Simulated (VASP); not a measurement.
A run of VASP 6.6.1 is set up as follows.

Contents of INCAR:

```
SYSTEM = CdRh3
ALGO = Normal ; EDIFF = 1E-6
ENCUT = 400 ; GGA = PE
GGA_COMPAT = .FALSE. ; ISIF = 2
ISMEAR = -1 ; LASPH = .TRUE.
LCHARG = .FALSE. ; LREAL = .FALSE.
LWAVE = .FALSE. ; NBANDS = 67
NELM = 120 ; PREC = Accurate
SIGMA = 0.05
```

KPOINTS

```
k-points
0
G
  3 3 3
  0 0 0
```

The input POSCAR:

```
CdRh3
1.0
   -0.0010320000      0.0025510000      5.3528720000
    4.3167970000     -3.0549690000      2.6741500000
    4.3160300000      3.0524290000     -2.6758130000
Rh Cd
6 2
Direct
    0.4661964829      1.0199293344      0.4693403947
    0.0165147212      0.9619936076      0.5151138717
    0.4966101879      0.5075924839      1.0130510654
    0.9863419194      0.5285419370      0.9939795731
    0.5193288734      0.4936194398      0.5265014447
    0.9998932761      0.4767888038      0.4956581423
    0.5171148333      0.9680481638      0.0153484228
    1.0065307757      0.9794457632      0.9843514080
```

Potentials or basis: VASP PAW PBE potentials, release 64 (Rh_pv, Cd).

Run with:

```bash
$ cat potpaw_PBE.64/Rh_pv/POTCAR potpaw_PBE.64/Cd/POTCAR > POTCAR
$ mpirun -np 1 vasp_std > vasp.out
```

Problem. What does it give for the pressure?

Solution. -14.7 GPa.

Problem. Predict the band gap on the k mesh.

Solution. Zero (bands 57 and 58 overlap by 0.57 eV).

Problem. What does it give for the largest force?

Solution. 1.506 eV/Å.

Stress tensor (GPa, compression positive):
```
-18.60  -1.13  -0.25
 -1.13 -20.68   0.27
 -0.25   0.27  -4.79
```

Caveat: the k points lie up to 0.46 Å⁻¹ apart, too coarse for converged energies and pressures of a metal; forces of over 1 eV/Å act on the atoms, so gaps and moduli don't describe the material at rest.

Run time: the PBE single point behind this (8 atoms in its input) took 2.2 min of wall time on one MPI rank of Intel Xeon (Emerald Rapids). The host was shared with other jobs.
